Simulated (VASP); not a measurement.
Write the native input for VASP 6.6.1 that does the following.

```
Task                   : single point
Functional             : PBE
Potentials or basis    : VASP PAW PBE potentials, release 64 (W_sv, Se)
Cutoff                 : 400 eV
k mesh                 : 12 × 12 × 1
Occupations            : gaussian, width 0.02 eV
Spin                   : no spin polarisation
Dipole correction      : yes
Further INCAR settings : ALGO = Normal; EDIFF = 1e-06; NBANDS = 20; NELMDL = -8
```

The structure of WSe2 lies in POSCAR:

```
WSe2
1.0
    3.3178532712     -0.0000000029      0.0000000000
   -1.6589266331      2.8733452204      0.0000000000
    0.0000000000      0.0000000000     30.4504491087
W Se
1 2
Direct
    0.6666666667      0.3333333333      0.4376091660
    0.3333333333      0.6666666667      0.4927501747
    0.3333333333      0.6666666667      0.3824681574
```

These files were run (other wordings do the same):

INCAR

```
SYSTEM = WSe2
ALGO = Normal ; DIPOL = 0.5 0.5 0.438
EDIFF = 1E-6 ; ENCUT = 400
GGA = PE ; GGA_COMPAT = .FALSE.
IDIPOL = 3 ; ISIF = 2
ISMEAR = 0 ; LASPH = .TRUE.
LCHARG = .FALSE. ; LDIPOL = .TRUE.
LREAL = .FALSE. ; LWAVE = .FALSE.
NBANDS = 20 ; NELM = 120
NELMDL = -8 ; PREC = Accurate
SIGMA = 0.02
```

KPOINTS

```
k-points
0
G
  12 12 1
  0 0 0
```

Potentials or basis: VASP PAW PBE potentials, release 64 (W_sv, Se).

Launch:

```sh
$ cat potpaw_PBE.64/W_sv/POTCAR potpaw_PBE.64/Se/POTCAR > POTCAR
$ mpirun -np 1 vasp_std > vasp.out
```

Results of the run:

```json
{"Largest force": "0.046 eV/Å", "Band gap on the k mesh": "1.56 eV"}
```

Caveat: spin-orbit coupling is left out, which moves the levels of the heavy elements.

It took 110 s on 1 thread of Intel(R) Xeon(R) Processor (Emerald Rapids), with other jobs on the host, peak memory 0.35 GiB.
